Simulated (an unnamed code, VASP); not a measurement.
# Mg4ZrN4: VASP beside the unnamed code

File INCAR:

```
PREC = Accurate ; ENCUT = 520
EDIFF = 1E-8 ; ISMEAR = -1
SIGMA = 0.02 ; LREAL = False
LASPH = True ; NELM = 120
ALGO = Normal ; ISIF = 2
LWAVE = False ; LCHARG = False
GGA = PE ; LEFG = True
NBANDS = 55 ; GGA_COMPAT = False
```

File KPOINTS:

```
regular mesh
0
Gamma
  6 6 4
```

The input POSCAR:

```
Mg4ZrN4
1.0
    5.6461559993      0.0000000000      0.0000000000
    2.1867110011      5.2537566392      0.0000000000
    1.3032380127      2.5229191478      7.9670127235
Mg Zr N
8 2 8
Direct
    0.2818960000      0.1664860000      0.2168960000
    0.7181040000      0.8335140000      0.7831040000
    0.2427200000      0.7638940000      0.9997720000
    0.7572800000      0.2361060000      0.0002280000
    0.2594910000      0.9465270000      0.5715580000
    0.7405090000      0.0534730000      0.4284420000
    0.7451660000      0.4969820000      0.5809900000
    0.2548340000      0.5030180000      0.4190100000
    0.2701580000      0.3901480000      0.7823820000
    0.7298420000      0.6098520000      0.2176180000
    0.0052670000      0.6996270000      0.6003060000
    0.9947330000      0.3003730000      0.3996940000
    0.1533570000      0.1605770000      0.0053200000
    0.8466430000      0.8394230000      0.9946800000
    0.5071750000      0.5832770000      0.8044180000
    0.4928250000      0.4167230000      0.1955820000
    0.5225530000      0.8189110000      0.3825890000
    0.4774470000      0.1810890000      0.6174110000
```

Input for the unnamed code:

```yaml
crystal:
  lattice:
    - [5.6461559993, 0.0, 0.0]
    - [2.1867110011, 5.2537566392, 0.0]
    - [1.3032380127, 2.5229191478, 7.9670127235]
  atoms:
    - { symbol: Mg, position: [0.281896, 0.166486, 0.216896] }
    - { symbol: Mg, position: [0.718104, 0.833514, 0.783104] }
    - { symbol: Mg, position: [0.24272, 0.763894, 0.999772] }
    - { symbol: Mg, position: [0.75728, 0.236106, 0.000228] }
    - { symbol: Mg, position: [0.259491, 0.946527, 0.571558] }
    - { symbol: Mg, position: [0.740509, 0.053473, 0.428442] }
    - { symbol: Mg, position: [0.745166, 0.496982, 0.58099] }
    - { symbol: Mg, position: [0.254834, 0.503018, 0.41901] }
    - { symbol: Zr, position: [0.270158, 0.390148, 0.782382] }
    - { symbol: Zr, position: [0.729842, 0.609852, 0.217618] }
    - { symbol: "N", position: [0.005267, 0.699627, 0.600306] }
    - { symbol: "N", position: [0.994733, 0.300373, 0.399694] }
    - { symbol: "N", position: [0.153357, 0.160577, 0.00532] }
    - { symbol: "N", position: [0.846643, 0.839423, 0.99468] }
    - { symbol: "N", position: [0.507175, 0.583277, 0.804418] }
    - { symbol: "N", position: [0.492825, 0.416723, 0.195582] }
    - { symbol: "N", position: [0.522553, 0.818911, 0.382589] }
    - { symbol: "N", position: [0.477447, 0.181089, 0.617411] }
kpoints:
  mp_grid: { grid: [6, 6, 4] }
scf:
  occupations: { method: fermi_dirac, width: 0.02 }
hamiltonian:
  xc: pbe
  pseudopotentials: { kind: paw }
output:
  forces: true
  stress: true
  populations: true
  efg:
    quadrupole_moments_barn: { Mg: 0.1994, Zr: -0.176, "N": 0.02044 }
    contact_densities: true
  write_density: true
  write_potential: true
  elf: true
  volumetric_format: npy
```

Alike in both runs: task electric field gradients; functional PBE; k mesh 6 × 6 × 4; occupations fermi-dirac, width 0.02 eV; no spin polarisation.

```csv
,VASP,unnamed code
version,VASP 6.6.1,unnamed code
potentials or method,"VASP PAW PBE potentials, release 64 (Mg, Zr_sv, N)","plane-wave PAW, scalar-relativistic"
plane-wave cutoff (eV),520,420
valence electrons in the cell,80,144
```

|  | VASP | unnamed code | unnamed code less VASP |
| --- | --- | --- | --- |
| gap on the k mesh at the Fermi level (eV) | 1.32 | 1.33 | +0.013 |
| pressure (GPa) | -1.3 | -1.1 | +0.25 |
| traceless stress, the component that is largest in VASP (GPa) | -0.16 | -0.18 | -0.016 |
| rms of the force components (eV/Å) | 0.086 | 0.096 | +0.0101 |
| size of Vzz on the site where it differs most (V/Å²) | 13.4 | 17.2 | +3.78 |

Atom by atom the forces differ by 0.012 eV/Å (rms over components). VASP's potentials hold 80 valence electrons a cell and the unnamed code's 144, so a difference there can come from the potentials and not from the codes.

Time and hardware:

- unnamed code: 141 s of wall time on 2 threads of an Arm Neoverse N1, started by `dft run input.yaml --threads 2 --pin off --max-ram 5120MiB --backend cpu --events-out ev --progress --plain --runs-dir out`.

Each run was timed once on a shared host, so it is rough. A run may also have computed things that aren't shown. The unnamed code was a development build. These times show the scale of the cost.
